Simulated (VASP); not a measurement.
# Li2Se (Fm-3m) in VASP: single point with r2SCAN0

Aim: the single point of Li2Se with r2SCAN0.

All numbers are computed with VASP 6.6.1; they aren't measurements. Logs are shortened: lines on timing, memory, paths and dates and some standing lists are left out, and cuts for length are marked.

## 1. The cell of the first run

The structure is cubic, space group Fm-3m (No. 225). Conventional cell: a = 5.987 Å, b = 5.987 Å, c = 5.987 Å, α = 90.00°, β = 90.00°, γ = 90.00°. Li (site symmetry -43m) has 4 Se at 2.59 Å and 6 Li at 2.99 Å within 3.4 Å. Within 3.4 Å of Se (site symmetry m-3m) lie 8 Li at 2.59 Å.

## 2. Single point, r2SCAN0

Contents of POSCAR:

```
Li2Se
1.0
    0.0000000000      2.9934587684      2.9934587684
    2.9934587684      0.0000000000      2.9934587684
    2.9934587684      2.9934587684      0.0000000000
Li Se
2 1
Direct
    0.2500000000      0.2500000000      0.2500000000
    0.7500000000      0.7500000000      0.7500000000
    0.0000000000      0.0000000000      0.0000000000
```

Contents of INCAR.step1:

```
ALGO = Normal ; EDIFF = 1E-5
ENCUT = 720 ; GGA = PE
GGA_COMPAT = F ; ISIF = 2
ISMEAR = 0 ; LASPH = T
LREAL = F ; LWAVE = T
NBANDS = 13 ; NELM = 120
PREC = Accurate ; SIGMA = 0.01
```

Contents of INCAR.step2:

```
AEXX = 0.25 ; ALGO = Normal
EDIFF = 1E-6 ; ENCUT = 720
GGA_COMPAT = F ; ISIF = 2
ISMEAR = 0 ; ISTART = 1
LASPH = T ; LCHARG = T
LELF = T ; LHFCALC = T
LMIXTAU = T ; LREAL = F
LVHAR = T ; LWAVE = F
METAGGA = R2SCAN ; NBANDS = 13
NELM = 120 ; PREC = Accurate
PRECFOCK = Normal ; SIGMA = 0.01
```

Contents of KPOINTS:

```
k-points
0
Gamma
  6 6 6
```

Potentials or basis: VASP PAW PBE potentials, release 64 (Li_sv, Se).

Run with:

```
$ cat potpaw_PBE.64/Li_sv/POTCAR potpaw_PBE.64/Se/POTCAR > POTCAR
$ cp INCAR.step1 INCAR
$ mpirun -np 1 vasp_std > vasp.out
$ cp INCAR.step2 INCAR
$ mpirun -np 1 vasp_std > vasp.out
```

OUTCAR:

```text
AEXX = 0.25
   EDIFF = 1E-6
   ENCUT = 720
   ISIF = 2
   ISMEAR = 0
   ISTART = 1
   LASPH = T
   LHFCALC = T
   LREAL = F
   METAGGA = R2SCAN
   NELM = 120
   PREC = Accurate
   PRECFOCK = Normal

 ion  position               nearest neighbor table
   1  0.250  0.250  0.250-   3 2.59   3 2.59   3 2.59   3 2.59
   2  0.750  0.750  0.750-   3 2.59   3 2.59   3 2.59   3 2.59
   3  0.000  0.000  0.000-   2 2.59   2 2.59   2 2.59   1 2.59   2 2.59   1 2.59   1 2.59   1 2.59

  LATTYP: Found a face centered cubic cell.
 ALAT       =     5.9869175368

  Lattice vectors:

 A1 = (   0.0000000000,   2.9934587684,   2.9934587684)
 A2 = (   2.9934587684,   0.0000000000,   2.9934587684)
 A3 = (   2.9934587684,   2.9934587684,   0.0000000000)

Analysis of symmetry for initial positions (statically):
=====================================================================
 Subroutine PRICEL returns:
 Original cell was already a primitive cell.

 Routine SETGRP: Setting up the symmetry group for a
 face centered cubic supercell.

 Subroutine GETGRP returns: Found 48 space group operations
 (whereof 48 operations were pure point group operations)
 out of a pool of 48 trial point group operations.

The static configuration has the point symmetry O_h .

Analysis of symmetry for dynamics (positions and initial velocities):
=====================================================================
 Subroutine PRICEL returns:
 Original cell was already a primitive cell.

 Routine SETGRP: Setting up the symmetry group for a
 face centered cubic supercell.

 Subroutine GETGRP returns: Found 48 space group operations
 (whereof 48 operations were pure point group operations)
 out of a pool of 48 trial point group operations.

The dynamic configuration has the point symmetry O_h .

 Subroutine INISYM returns: Found 48 space group operations
 (whereof 48 operations are pure point group operations),
 and found     1 'primitive' translations

----------------------------------------------------------------------------------------

                                     Primitive cell

  volume of cell :      53.6475

  direct lattice vectors                    reciprocal lattice vectors
     0.000000000  2.993458768  2.993458768    -0.167030863  0.167030863  0.167030863
     2.993458768  0.000000000  2.993458768     0.167030863 -0.167030863  0.167030863
     2.993458768  2.993458768  0.000000000     0.167030863  0.167030863 -0.167030863

  length of vectors
     4.233389989  4.233389989  4.233389989     0.289305940  0.289305940  0.289305940

  position of ions in fractional coordinates (direct lattice)
     0.250000000  0.250000000  0.250000000
     0.750000000  0.750000000  0.750000000
     0.000000000  0.000000000  0.000000000

  ion indices of the primitive-cell ions
   primitive index   ion index
                 1           1
                 2           2
                 3           3

----------------------------------------------------------------------------------------

 KPOINTS: k-points

Automatic generation of k-mesh.
 Grid dimensions read from file:
 generate k-points for:    6    6    6

 Generating k-lattice:

  Cartesian coordinates                     Fractional coordinates (reciprocal lattice)
    -0.027838477  0.027838477  0.027838477     0.166666667  0.000000000  0.000000000
     0.027838477 -0.027838477  0.027838477     0.000000000  0.166666667  0.000000000
     0.027838477  0.027838477 -0.027838477     0.000000000  0.000000000  0.166666667

  Length of vectors
     0.048217657  0.048217657  0.048217657

  Shift w.r.t. Gamma in fractional coordinates (k-lattice)
     0.000000000  0.000000000  0.000000000

 Subroutine IBZKPT returns following result:
 ===========================================

 Found     16 irreducible k-points:

 Following reciprocal coordinates:
            Coordinates               Weight
  0.000000  0.000000  0.000000      1.000000
  0.166667  0.000000  0.000000      8.000000
  0.333333  0.000000  0.000000      8.000000
  0.500000  0.000000  0.000000      4.000000
  0.166667  0.166667  0.000000      6.000000
  0.333333  0.166667  0.000000     24.000000
[... 8 lines left out ...]
 -0.333333  0.333333  0.166667     24.000000
 -0.333333  0.500000  0.166667     12.000000
   k-points           NKPTS =     16   k-points in BZ     NKDIM =    216   number of bands    NBANDS=     13
   number of dos      NEDOS =    301   number of ions     NIONS =      3
   total plane-waves  NPLWV =  64000
   dimension x,y,z NGX =    40 NGY =   40 NGZ =   40
   dimension x,y,z NGXF=    80 NGYF=   80 NGZF=   80
   ions per type =               2   1
   NGX,Y,Z   is equivalent  to a cutoff of  15.71, 15.71, 15.71 a.u.
   NGXF,Y,Z  is equivalent  to a cutoff of  31.42, 31.42, 31.42 a.u.
 SYSTEM =  unknown system
   PREC   = accura    normal or accurate (medium, high low for compatibility)
   ISTART =      1    job   : 0-new  1-cont  2-samecut
   ICHARG =      0    charge: 1-file 2-atom 10-const
   ISPIN  =      1    spin polarized calculation?
   LNONCOLLINEAR =      F non collinear calculations
   LSORBIT =      F    spin-orbit coupling
   LASPH  =      T    aspherical Exc in radial PAW
   ENCUT  =  720.0 eV  52.92 Ry    7.27 a.u.   9.26  9.26  9.26*2*pi/ulx,y,z
   NELM   =    120;   NELMIN=  2; NELMDL=  0     # of ELM steps
   EDIFF  = 0.1E-05   stopping-criterion for ELM
   LREAL  =      F    real-space projection
   EDIFFG = 0.1E-04   stopping-criterion for IOM
   NSW    =      0    number of steps for IOM
   IBRION =     -1    ionic relax: 0-MD 1-quasi-New 2-CG
   NFREE  =      0    steps in history (QN), initial steepest desc. (CG)
   ISIF   =      2    stress and relaxation
   ISYM   =      3    0-nonsym 1-usesym 2-fastsym
   POTIM  = 0.5000    time-step for ionic-motion
   TEBEG  =    0.0;   TEEND  =   0.0 temperature during run
   PSTRESS=    0.0 pullay stress
   NELECT =      12.0000    total number of electrons
   NUPDOWN=      -1.0000    fix difference up-down
   EMIN   =  10.00;   EMAX   =-10.00  energy-range for DOS
   EFERMI =   0.00;   METHOD = LEGACY
   ISMEAR =     0;   SIGMA  =   0.01  broadening in eV -4-tet -1-fermi 0-gaus
   EFERMI_NEDOS =   21; number of points for ismear=-14 and -15
   IALGO  =     38    algorithm
   IMIX   =      1    mixing-type and parameters
     AMIX     =   0.40;   BMIX     =  1.00
     AMIX_MAG =   1.60;   BMIX_MAG =  1.00
  volume/ion in A,a.u.               =      17.88       120.68
  Fermi-wavevector in a.u.,A,eV,Ry     =   0.993769  1.877950 13.436789  0.987576
  Thomas-Fermi vector in A             =   2.125673
   LORBIT       =      0    0 simple, 1 ext, 2 COOP (PROOUT), +10 PAW based schemes
   METAGGA = R2SCAN    functional components
   LHFCALC =     T    Hartree Fock is set to
   PRECFOCK=normal    Normal, Fast or Accurate (Low or Medium for compatibility)
   ENCUT4O =  -1.0   cutoff for four orbital integrals eV
   NKREDX  =     1    reduce k-point grid by
   NKREDY  =     1    reduce k-point grid by
   NKREDZ  =     1    reduce k-point grid by
   AEXX    =    0.2500 exact exchange contribution
   HFSCREEN=    0.0000 screening length (either q_TF or 0.3 A-1)
   HFSCREENC=   0.0000 screening length for correlation (either q_TF or 0.3 A-1)
   ENCUTFOCK=  -1.0 apply spherical cutoff to Coloumb kernel
   IVDW    =     0    specifies the selected vdW correction
   LEPSILON=     F    determine dielectric tensor
   LRPA    =     F    only Hartree local field effects (RPA)
 non-spin polarized calculation
 Gauss-broadening in eV      SIGMA  =   0.01
  energy-cutoff  :      720.00
  volume of cell :       53.65
 maximum number of plane-waves:      2397
 NGX is ok and might be reduce to    40

 number of electron      12.0000003 magnetization

 Free energy of the ion-electron system (eV)
  ---------------------------------------------------
  ext. energy  EPLUGINS =         0.00000000
  ---------------------------------------------------
  free energy    TOTEN  =       -22.74493382 eV

  energy without entropy =      -22.74493382  energy(sigma->0) =      -22.74493382

 E-fermi :  -0.0392     XC(G=0):  -6.7893

 val. band max:       -0.1453494114   @ k =   0.0000   0.0000   0.0000
 cond. band min:       4.6554633071   @ k =   0.5000   0.5000   0.0000
 fundamental gap:      4.8008127185
 Fermi energy:        -0.0391959034

 k-point     1 :       0.0000    0.0000    0.0000
  band No.  band energies     occupation
      1     -49.0315      2.00000
      2     -49.0066      2.00000
      3     -12.9451      2.00000
      4      -0.1453      2.00000
      5      -0.1453      2.00000
      6      -0.1453      2.00000
      7       5.3541      0.00000
      8       7.7134      0.00000
      9       7.7134      0.00000
     10       7.7134      0.00000
     11      12.7612      0.00000
     12      12.7612      0.00000
     13      13.3801      0.00000

 k-point     2 :       0.1667    0.0000    0.0000
  band No.  band energies     occupation
      1     -49.0297      2.00000
      2     -49.0081      2.00000
      3     -12.8443      2.00000
      4      -1.2334      2.00000
      5      -0.3095      2.00000
      6      -0.3095      2.00000
      7       6.1192      0.00000
      8       8.1028      0.00000
      9       8.1028      0.00000
     10       8.3891      0.00000
     11      11.3050      0.00000
     12      11.3050      0.00000
     13      13.5418      0.00000
[... 193 lines left out ...]
 k-point    15 :      -0.3333    0.3333    0.1667
  band No.  band energies     occupation
      1     -49.0184      2.00000
      2     -49.0183      2.00000
      3     -12.3983      2.00000
      4      -2.8006      2.00000
      5      -1.9360      2.00000
      6      -1.4547      2.00000
      7       7.0650      0.00000
      8       8.2061      0.00000
      9      10.5424      0.00000
     10      11.0945      0.00000
     11      11.2388      0.00000
     12      13.4403      0.00000
     13      15.2085      0.00000

 k-point    16 :      -0.3333    0.5000    0.1667
  band No.  band energies     occupation
      1     -49.0204      2.00000
      2     -49.0161      2.00000
      3     -12.3636      2.00000
      4      -2.4854      2.00000
      5      -2.0069      2.00000
      6      -1.9755      2.00000
      7       6.0155      0.00000
      8       9.2681      0.00000
      9       9.8058      0.00000
     10      11.6923      0.00000
     11      13.3022      0.00000
     12      14.2609      0.00000
     13      14.5866      0.00000

------------------------ aborting loop because EDIFF is reached ----------------------------------------

  FORCE on cell =-STRESS in cart. coord.  units (eV):
  Direction    XX          YY          ZZ          XY          YZ          ZX
  --------------------------------------------------------------------------------------
  -------------------------------------------------------------------------------------
  Total       -0.1875061     -0.1875061     -0.1875061      0.0000000      0.0000000      0.0000000
  in kB       -5.5998478     -5.5998478     -5.5998478      0.0000000      0.0000000      0.0000000
  external PRESSURE =      -5.5998478 kB  Pullay stress =       0.0000000 kB

 VOLUME and BASIS-vectors are now :
 -----------------------------------------------------------------------------
  energy-cutoff  :      720.00
  volume of cell :       53.65
      direct lattice vectors                 reciprocal lattice vectors
     0.000000000  2.993458768  2.993458768    -0.167030863  0.167030863  0.167030863
     2.993458768  0.000000000  2.993458768     0.167030863 -0.167030863  0.167030863
     2.993458768  2.993458768  0.000000000     0.167030863  0.167030863 -0.167030863

 POSITION                                       TOTAL-FORCE (eV/Angst)
 -----------------------------------------------------------------------------------
      1.49673      1.49673      1.49673         0.000000      0.000000     -0.000000
      4.49019      4.49019      4.49019        -0.000000     -0.000000      0.000000
      0.00000      0.00000      0.00000        -0.000000     -0.000000     -0.000000
 -----------------------------------------------------------------------------------
    total drift:                                0.000000      0.000000      0.000000

  FREE ENERGIE OF THE ION-ELECTRON SYSTEM (eV)
  ---------------------------------------------------
  free  energy   TOTEN  =       -22.7449338184 eV

  energy  without entropy=      -22.7449338184  energy(sigma->0) =      -22.74493382
```

Wall time 56 min (1 thread of Oxide Virtual Turin-like, shared host); peak memory 0.26 GiB.

Results:

```
Free energy            : -22.7449 eV
Pressure               : -0.6 GPa
Band gap on the k mesh : 4.80 eV (least direct gap 5.50 eV)
```

Caveat: the PAW data sets were made with another functional, which shifts forces and pressure a little.
